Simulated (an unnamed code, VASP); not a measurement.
**Two plane-wave programs on TiN**

```
CELL_PARAMETERS angstrom
0.00000 2.08644 2.08644
2.08644 0.00000 2.08644
2.08644 2.08644 0.00000
ATOMIC_POSITIONS crystal
Ti 0.00000 0.00000 0.00000
N 0.50000 0.50000 0.50000
```

Alike in both runs: functional LDA; k mesh 8 × 8 × 8; occupations gaussian, width 0.1 eV; no spin polarisation.

The unnamed code relaxed the structure, and its values are those at the end. VASP's run is a single point on that final structure, the one shown.

```csv
,VASP,unnamed code
version,VASP 6.6.1,unnamed code
potentials or method,"VASP PAW LDA potentials, release 64 (Ti_sv, N_h)","scalar-relativistic, plane waves, PAW"
plane-wave cutoff (eV),1330,420
valence electrons in the cell,17,17
```

VASP gave:

| Item | Value |
| --- | --- |
| gap on the k mesh at the Fermi level (eV) | none |
| pressure (GPa) | 0.9 |

Q: What did the unnamed code give for the same quantities?

A: gap on the k mesh at the Fermi level (eV): none; pressure (GPa): 0.0.

The unnamed code warns that its potentials were made for another functional, while VASP's fit it. LDA's correlation is that of Perdew and Zunger in VASP and of Perdew and Wang (1992) in the unnamed code. A gap of «none» marks a metal or a gap that the smearing closes.

Run times:

- unnamed code: 1 s of wall time on 4 threads of an AMD EPYC 7R13 (Zen 3), started by `dft run input.yaml --threads 4 --pin off --max-ram 46080MiB --backend cpu --events-out ev --progress --plain --runs-dir out`.

Each run was timed once on a host shared with other jobs, which can slow it. The unnamed code's time covers its whole relaxation, of 4 steps. The unnamed code was a development build. These times show the scale of the cost.
